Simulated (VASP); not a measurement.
Al2InN3: single point with PBE

The system is Al2InN3.

```
CELL_PARAMETERS angstrom
3.26508 0.00000 0.00000
-1.63254 2.82764 0.00000
0.00000 0.00000 16.05242
ATOMIC_POSITIONS crystal
Al 0.66667 0.33333 0.50660
Al 0.66667 0.33333 0.16025
Al 0.33333 0.66667 0.00660
Al 0.33333 0.66667 0.66025
In 0.33333 0.66667 0.33415
In 0.66667 0.33333 0.83415
N 0.66667 0.33333 0.62483
N 0.66667 0.33333 0.27741
N 0.33333 0.66667 0.47176
N 0.33333 0.66667 0.12483
N 0.33333 0.66667 0.77741
N 0.66667 0.33333 0.97176
```

```
Program             : VASP 6.6.1
Task                : single point
Functional          : PBE
Potentials or basis : VASP PAW PBE potentials, release 64 (Al, In_d, N)
Cutoff              : 600 eV
k mesh              : 6 × 6 × 1
Occupations         : gaussian, width 0.1 eV
Spin                : no spin polarisation
```

```yaml
Pressure: -0.2 GPa
Largest_force: 0.024 eV/Å
Band_gap_on_the_k_mesh: 1.20 eV
```

Forces in eV/Å, atoms in the order of the input:
```
Al   0.000  0.000  0.007
Al   0.000  0.000  0.024
Al   0.000  0.000  0.007
Al   0.000  0.000  0.024
In   0.000  0.000 -0.009
In   0.000  0.000 -0.009
N    0.000  0.000 -0.013
N    0.000  0.000 -0.023
N    0.000  0.000  0.014
N    0.000  0.000 -0.013
N    0.000  0.000 -0.023
N    0.000  0.000  0.014
```

Levels at points of the mesh, in eV from the valence-band top:
```
           k point  band 30  band 31  band 32  band 33  band 34  band 35  band 36  band 37  band 38  band 39
(0.00, 0.00, 0.00)    -0.81    -0.02    -0.02     0.00     0.00     1.20     2.34     3.60     4.39     4.69
(0.50, 0.00, 0.00)    -2.04    -1.90    -1.59    -1.15    -0.98     3.12     3.53     3.92     4.33     4.83
```

Wall time 110 s on 1 thread of Intel Xeon 8481C, with other jobs on the host, peak memory 0.33 GiB.

Caveat: spin-orbit coupling is left out, which moves the levels of the heavy elements.
